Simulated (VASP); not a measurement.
The system is AgBr.

```xyz
2
Lattice="0.0000 2.8702 2.8702 2.8702 0.0000 2.8702 2.8702 2.8702 0.0000" Properties=species:S:1:pos:R:3 pbc="T T T"
Ag    0.0000    0.0000    0.0000
Br    2.8702    2.8702    2.8702
```

Program: VASP 6.6.1. Alike in all runs: potentials or basis VASP PAW PBE potentials, release 64 (Ag, Br); no spin polarisation; cell as given.

**Question.** Order these runs on this cell by their band gap on the k mesh, lowest first.
A. level PBE+D3(BJ); k mesh 8 × 8 × 8; cutoff (eV) 400; smearing gaussian 0.01 eV; dipole correction no
B. level PBE; k mesh 8 × 8 × 8, shifted; cutoff (eV) 500; smearing tetrahedron; dipole correction no
C. level PBEsol-based global hybrid with 25 % exact exchange; k mesh 4 × 4 × 4; cutoff (eV) 400; smearing fermi-dirac 0.05 eV; dipole correction no; grid for exact exchange (PRECFOCK) Normal; share of exact exchange 0.25
D. level HSE06; k mesh 4 × 4 × 4; cutoff (eV) 450; smearing gaussian 0.02 eV; grid for exact exchange (PRECFOCK) Fast; share of exact exchange 0.25; screening parameter 0.2 1/Å

**Answer.** A (0.67 eV), B (0.98 eV), D (2.03 eV), C (2.58 eV).

Caveats: some runs use coarse meshes; a shifted mesh leaves out Γ, where band edges can lie (at least some runs); the gap is small at this level, which inflates the dielectric constant (at least some runs).

A k mesh can miss the band edges.

Run times: 4 timed runs behind this (inputs of 2 atoms) took 1.8 to 15 min of wall time each, on one MPI rank of various AMD EPYC and Intel Xeon processors. Among them: HSE06 single point, 1.8 min; PBE single point, 15 min. Launch command: `mpirun -np 1 vasp_std > vasp.out`. The times give a sense of scale, and aren't a controlled comparison. The hosts were shared, so the times are rough.
